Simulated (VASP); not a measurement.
# MoS2 in VASP: single point with HSE06

Aim: the single point of MoS2 with HSE06.

Everything below comes from runs of VASP 6.6.1. Logs are shortened: lines on timing, memory, paths and dates and some standing lists are left out, and cuts for length are marked.

## Step 1: The cell of the first run

The cell holds a slab with vacuum, 3 atoms: a = 3.152 Å, b = 3.176 Å, c = 30.573 Å, α = 90.00°, β = 90.00°, γ = 119.75°.

## Step 2: Single point, HSE06 (uniaxial x strain -1.0%)

POSCAR reads:

```
MoS2
1.0
    3.1520395571      0.0000000000      0.0000000000
   -1.5760197785      2.7573195254      0.0000000000
    0.0000000000      0.0000000000     30.5725179208
Mo S
1 2
Direct
    0.3336534436      0.6673068873      0.2943820337
    0.6665066115      0.3330132230      0.3453239022
    0.6665066115      0.3330132230      0.2434401652
```

INCAR.step1 reads:

```
SYSTEM = MoS2
  PREC = Accurate
  ENCUT = 520
  EDIFF = 1E-5
  ISMEAR = 0
  SIGMA = 0.01
  LREAL = .False.
  LASPH = .True.
  NELM = 100
  ALGO = Normal
  ISIF = 2
  LWAVE = .True.
  LCHARG = .False.
  LDIPOL = .True.
  IDIPOL = 3
  DIPOL = 0.5 0.5 0.294
  GGA = PE
  NBANDS = 20
```

INCAR.step2 reads:

```
SYSTEM = MoS2
  PREC = Accurate
  ENCUT = 520
  EDIFF = 1E-7
  ISMEAR = 0
  SIGMA = 0.01
  LREAL = .False.
  LASPH = .True.
  NELM = 100
  ALGO = Normal
  ISIF = 2
  LWAVE = .False.
  LCHARG = .False.
  LDIPOL = .True.
  IDIPOL = 3
  DIPOL = 0.5 0.5 0.294
  GGA = PE
  LHFCALC = .True.
  HFSCREEN = 0.2079
  PRECFOCK = Normal
  ISTART = 1
  NBANDS = 20
```

KPOINTS reads:

```
regular mesh
0
Gamma
  6 6 1
  0 0 0
```

Potentials or basis: VASP PAW PBE potentials, release 64 (Mo_sv, S).

Command:

```bash
$ cat potpaw_PBE.64/Mo_sv/POTCAR potpaw_PBE.64/S/POTCAR > POTCAR
$ cp INCAR.step1 INCAR
$ mpirun -np 1 vasp_std > vasp.out
$ cp INCAR.step2 INCAR
$ mpirun -np 1 vasp_std > vasp.out
```

OUTCAR:

```text
SYSTEM = MoS2
   PREC = Accurate
   ENCUT = 520
   EDIFF = 1E-7
   ISMEAR = 0
   LREAL = .False.
   LASPH = .True.
   NELM = 100
   ISIF = 2
   GGA = PE
   LHFCALC = .True.
   HFSCREEN = 0.2079
   PRECFOCK = Normal
   ISTART = 1

 ion  position               nearest neighbor table
   1  0.334  0.667  0.294-   2 2.40   3 2.40   2 2.40   3 2.40   2 2.41   3 2.41
   2  0.667  0.333  0.345-   1 2.40   1 2.40   1 2.41
   3  0.667  0.333  0.243-   1 2.40   1 2.40   1 2.41

  LATTYP: Found a base centered orthorhombic cell.
 ALAT       =     3.1520395571
 B/A-ratio  =     1.7495462702
 C/A-ratio  =     9.6992811692

  Lattice vectors:

 A1 = (   1.5760197785,  -2.7573195254,   0.0000000000)
 A2 = (   1.5760197786,   2.7573195254,   0.0000000000)
 A3 = (   0.0000000000,   0.0000000000,  30.5725179208)

Analysis of symmetry for initial positions (statically):
=====================================================================
 Subroutine PRICEL returns:
 Original cell was already a primitive cell.

 Routine SETGRP: Setting up the symmetry group for a
 base centered orthorhombic supercell.

 Subroutine GETGRP returns: Found  4 space group operations
 (whereof  2 operations were pure point group operations)
 out of a pool of  8 trial point group operations.

The static configuration has the point symmetry C_1h.
 The point group associated with its full space group is C_2v.

Analysis of symmetry for dynamics (positions and initial velocities):
=====================================================================
 Subroutine PRICEL returns:
 Original cell was already a primitive cell.

 Routine SETGRP: Setting up the symmetry group for a
 base centered orthorhombic supercell.

 Subroutine GETGRP returns: Found  4 space group operations
 (whereof  2 operations were pure point group operations)
 out of a pool of  8 trial point group operations.

The dynamic configuration has the point symmetry C_1h.
 The point group associated with its full space group is C_2v.

 Subroutine INISYM returns: Found  4 space group operations
 (whereof  2 operations are pure point group operations),
 and found     1 'primitive' translations

----------------------------------------------------------------------------------------

                                     Primitive cell

[... 89 lines left out ...]
   TEBEG  =    0.0;   TEEND  =   0.0 temperature during run
   PSTRESS=    0.0 pullay stress
   NELECT =      26.0000    total number of electrons
   NUPDOWN=      -1.0000    fix difference up-down
   EMIN   =  10.00;   EMAX   =-10.00  energy-range for DOS
   EFERMI =   0.00;   METHOD = LEGACY
   ISMEAR =     0;   SIGMA  =   0.01  broadening in eV -4-tet -1-fermi 0-gaus
   EFERMI_NEDOS =   21; number of points for ismear=-14 and -15
   IALGO  =     38    algorithm
   IMIX   =      1    mixing-type and parameters
     AMIX     =   0.40;   BMIX     =  1.00
     AMIX_MAG =   1.60;   BMIX_MAG =  1.00
  volume/ion in A,a.u.               =      88.57       597.70
  Fermi-wavevector in a.u.,A,eV,Ry     =   0.754390  1.425591  7.743135  0.569104
  Thomas-Fermi vector in A             =   1.852046
   LORBIT       =      0    0 simple, 1 ext, 2 COOP (PROOUT), +10 PAW based schemes
   GGA     = PE    functional components
   LHFCALC =     T    Hartree Fock is set to
   PRECFOCK=normal    Normal, Fast or Accurate (Low or Medium for compatibility)
   ENCUT4O =  -1.0   cutoff for four orbital integrals eV
   NKREDX  =     1    reduce k-point grid by
   NKREDY  =     1    reduce k-point grid by
   NKREDZ  =     1    reduce k-point grid by
   AEXX    =    0.2500 exact exchange contribution
   HFSCREEN=    0.2079 screening length (either q_TF or 0.3 A-1)
   HFSCREENC=   0.2079 screening length for correlation (either q_TF or 0.3 A-1)
   ENCUTFOCK=  -1.0 apply spherical cutoff to Coloumb kernel
   IVDW    =     0    specifies the selected vdW correction
   LEPSILON=     F    determine dielectric tensor
   LRPA    =     F    only Hartree local field effects (RPA)
 non-spin polarized calculation
 Gauss-broadening in eV      SIGMA  =   0.01
  energy-cutoff  :      520.00
  volume of cell :      265.71
 maximum number of plane-waves:      7200
  NGX = 18; NGY = 18; NGZ =180

 number of electron      25.9999999 magnetization

 dipolmoment           0.000000      0.000000     -0.000001 electrons x Angstroem

 Free energy of the ion-electron system (eV)
  ---------------------------------------------------
  ext. energy  EPLUGINS =         0.00000000
  ---------------------------------------------------
  free energy    TOTEN  =       -26.17068028 eV

  energy without entropy =      -26.17068028  energy(sigma->0) =      -26.17068028

 E-fermi :  -3.7052     XC(G=0):  -2.0744

 val. band max:       -3.7623466219   @ k =   0.3333   0.3333   0.0000
 cond. band min:      -1.5758755482   @ k =   0.3333   0.3333   0.0000
 fundamental gap:      2.1864710737
 Fermi energy:        -3.7051919349

 k-point     1 :       0.0000    0.0000    0.0000
  band No.  band energies     occupation
      1     -68.6350      2.00000
      2     -41.3695      2.00000
      3     -41.1163      2.00000
      4     -41.0992      2.00000
      5     -19.5200      2.00000
      6     -18.0467      2.00000
[... 288 lines left out ...]
     19       5.1227      0.00000
     20       5.4940      0.00000

------------------------ aborting loop because EDIFF is reached ----------------------------------------

 vacuum level on the upper side and lower side of the slab       (xc-potential included)         0.001         0.001

  FORCE on cell =-STRESS in cart. coord.  units (eV):
  Direction    XX          YY          ZZ          XY          YZ          ZX
  --------------------------------------------------------------------------------------
  -------------------------------------------------------------------------------------
  Total       -0.6369103     -1.2397636     -1.1064767     -0.0000000      0.0000000      0.0000000
  in kB       -3.8404214     -7.4754871     -6.6717981     -0.0000000      0.0000000      0.0000000
  external PRESSURE =      -5.9959022 kB  Pullay stress =       0.0000000 kB

 VOLUME and BASIS-vectors are now :
 -----------------------------------------------------------------------------
  energy-cutoff  :      520.00
  volume of cell :      265.71
      direct lattice vectors                 reciprocal lattice vectors
     3.152039557  0.000000000  0.000000000     0.317254902  0.181335531  0.000000000
    -1.576019779  2.757319525  0.000000000     0.000000000  0.362671062  0.000000000
     0.000000000  0.000000000 30.572517921     0.000000000  0.000000000  0.032709115

 POSITION                                       TOTAL-FORCE (eV/Angst)
 -----------------------------------------------------------------------------------
     -0.00000      1.83998      9.00000        -0.000000     -0.004104     -0.000000
      1.57602      0.91822     10.55742         0.000000      0.002052     -0.344709
      1.57602      0.91822      7.44258         0.000000      0.002052      0.344709
 -----------------------------------------------------------------------------------
    total drift:                                0.000000      0.000051      0.000008

  FREE ENERGIE OF THE ION-ELECTRON SYSTEM (eV)
  ---------------------------------------------------
  free  energy   TOTEN  =       -26.1706802754 eV

  energy  without entropy=      -26.1706802754  energy(sigma->0) =      -26.17068028

 vacuum level on the upper side and lower side of the slab         2.569         2.569
```

OUTCAR.step1:

```text
SYSTEM = MoS2
   PREC = Accurate
   ENCUT = 520
   EDIFF = 1E-5
   ISMEAR = 0
   LREAL = .False.
   LASPH = .True.
[... 520 lines left out ...]
      1.57602      0.91822     10.55742        -0.000000     -0.005385      0.196212
      1.57602      0.91822      7.44258        -0.000000     -0.005385     -0.196212
 -----------------------------------------------------------------------------------
    total drift:                                0.000000      0.000070      0.000106

  FREE ENERGIE OF THE ION-ELECTRON SYSTEM (eV)
  ---------------------------------------------------
  free  energy   TOTEN  =       -21.8455022378 eV

  energy  without entropy=      -21.8455022378  energy(sigma->0) =      -21.84550224

 vacuum level on the upper side and lower side of the slab         2.560         2.559
```

It took 3 h on 1 thread of AMD EPYC 9755, shared host; peak memory 0.51 GiB.

What came out:

```
Free energy            : -26.1707 eV
Largest force          : 0.345 eV/Å
Band gap on the k mesh : 2.19 eV
```

Forces in eV/Å, atoms in the order of the input:
```
Mo   0.000 -0.004  0.000
S    0.000  0.002 -0.345
S    0.000  0.002  0.345
```

Caveat: the cell differs from its parent crystal (uniaxial x strain -1.0%); the PAW data sets were made with another functional, which shifts forces and pressure a little.
